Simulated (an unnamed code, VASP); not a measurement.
# Two plane-wave programs on Si

```
CELL_PARAMETERS angstrom
2.30595 -3.94919 0.00000
2.30595 3.94919 0.00000
0.00000 0.00000 3.72013
ATOMIC_POSITIONS crystal
Si 0.15114 0.84886 0.13642
Si 0.65114 0.34886 0.36358
Si 0.84886 0.15114 0.86358
Si 0.34886 0.65114 0.63642
```

Alike in both runs: functional r2SCAN; k mesh 4 × 4 × 4; occupations gaussian, width 0.1 eV; no spin polarisation.

The unnamed code relaxed the structure, and its values are those at the end. VASP's run is a single point on that final structure, the one shown.

```csv
,VASP,unnamed code
version,VASP 6.6.1,unnamed code
potentials or method,"VASP PAW PBE potentials, release 64 (Si)","scalar-relativistic, plane waves, PAW"
plane-wave cutoff (eV),520,500
valence electrons in the cell,16,16
```

|  | VASP | unnamed code | unnamed code less VASP |
| --- | --- | --- | --- |
| gap on the k mesh at the Fermi level (eV) | none | none | - |
| pressure (GPa) | -0.2 | 0.0 | +0.13 |
| rms of the force components (eV/Å) | 0.011 | 0.004 | -0.0065 |

VASP's potentials were made for PBE, not for r2SCAN. A gap of «none» marks a metal or a gap that the smearing closes.

The k mesh is coarse, so the values compare programs but aren't converged.
